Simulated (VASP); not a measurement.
A run of VASP 6.6.1 is set up as follows.

The input INCAR:

```
SYSTEM = W
  ALGO = Fast
  EDIFF = 1E-8
  ENCUT = 600
  GGA = CA
  IBRION = 6
  ISIF = 3
  ISMEAR = -1
  LASPH = .True.
  LCHARG = .False.
  LREAL = .False.
  LWAVE = .False.
  NELM = 100
  NFREE = 2
  NSW = 1
  POTIM = 0.015
  PREC = Accurate
  SIGMA = 0.15
```

File KPOINTS:

```
k-points
0
Gamma
  20 20 20
  0 0 0
```

The input POSCAR:

```
W
1.0
    0.0000000000      1.9808619931      1.9808619931
    1.9808619931      0.0000000000      1.9808619931
    1.9808619931      1.9808619931      0.0000000000
W
1
Direct
    0.0000000000      0.0000000000      0.0000000000
```

Potentials or basis: VASP PAW LDA potentials, release 64 (W_sv).

Command:

```sh
$ cat potpaw_LDA.64/W_sv/POTCAR > POTCAR
$ mpirun -np 1 vasp_std > vasp.out
```

Predict the elastic constants C11, C12, C44.

147, 421, -65 GPa.

Estimate the Voigt bulk modulus.

330 GPa.

Elastic tensor in Voigt notation (GPa, in the Cartesian axes of the cell as first typed):
```
147 421 421   0   0   0
421 147 421   0   0   0
421 421 147   0   0   0
  0   0   0 -65   0   0
  0   0   0   0 -65   0
  0   0   0   0   0 -65
```

Pressure term: the cell is under a pressure of 5.0 GPa, the mean of the first three numbers on the first "in kB" line of OUTCAR. VASP's IBRION = 6 tables leave the pressure out of the nine constants of the upper-left block (C11, C12, …, C33). This is a convention, and it matters only for a stressed cell: the moduli and the test of stability need the slopes of stress against strain, which include it. So 5.0 GPa was added to those nine, and the others, such as C44, are unchanged. That makes C11 147 GPa in place of 142, and the Voigt bulk modulus 330 GPa in place of 325.

Caveat: the cell is under stress, which shifts elastic constants; the elastic tensor has a negative eigenvalue, so either the cell is unstable as it stands or the mesh is too thin.

The LDA elastic-constant run behind this took 32 min of wall time on one MPI rank of Intel Xeon Platinum 8259CL (Skylake/Cascade Lake). The host was shared with other jobs, which can slow a run.
